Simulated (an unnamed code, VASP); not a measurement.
# Mg8HO8 in VASP and in the unnamed code

```
Mg O H
1.0
     0.00000    3.90200    3.90200
     3.90200    0.00000    3.90200
     3.90200    3.90200    0.00000
Mg O H
8 8 1
Direct
  0.00063 0.00091 0.00209
  0.00058 0.00087 0.49951
  0.00055 0.49842 0.00201
  0.00286 0.49923 0.50044
  0.49813 0.00084 0.00202
  0.49895 0.00313 0.50044
  0.49898 0.49926 0.00428
  0.49899 0.49927 0.50046
  0.24995 0.25022 0.25137
  0.24997 0.25027 0.75138
  0.24994 0.75022 0.25145
  0.23489 0.75530 0.75641
  0.74994 0.25022 0.25143
  0.75503 0.23516 0.75642
  0.75501 0.75529 0.23636
  0.75499 0.75526 0.75632
  0.62496 0.62525 0.62643
```

Alike in both runs: functional PBE; k mesh 2 × 2 × 2; occupations fermi-dirac, width 0.02 eV; collinear spin.

The unnamed code relaxed the structure, and its values are those at the end. VASP's run is a single point on that final structure, the one shown.

|  | VASP | unnamed code |
| --- | --- | --- |
| version | VASP 6.6.1 | unnamed code |
| potentials or method | VASP PAW PBE potentials, release 64 (Mg, O, H) | scalar-relativistic, plane waves, PAW |
| plane-wave cutoff (eV) | 520 | 420 |
| valence electrons in the cell | 65 | 129 |

```csv
,VASP,unnamed code,unnamed code less VASP
rms of the force components (eV/Å),0.012,0.010,-0.0012
net moment per atom (μB),0.04,0.04,0.000
size of the moment on the site where the two differ most (μB),0.24,0.32,+0.082
```

Site moments also hang on the region over which each program counts them. VASP's potentials hold 65 valence electrons a cell and the unnamed code's 129, so a difference there can come from the potentials and not from the codes.

The k mesh is coarse, so the values compare programs but aren't converged.

How long it took:

- unnamed code: 29 s of wall time on 1 thread of an Intel Xeon Platinum 8259CL (Skylake/Cascade Lake), started by `dft run input.yaml --threads 1 --pin off --max-ram 3072MiB --backend cpu --events-out ev --progress --plain --runs-dir out`.

Each time is that of a single run on a shared host, so it is rough. The unnamed code's time covers its whole relaxation, of 4 steps. The unnamed code was a development build. These times show the scale of the cost.
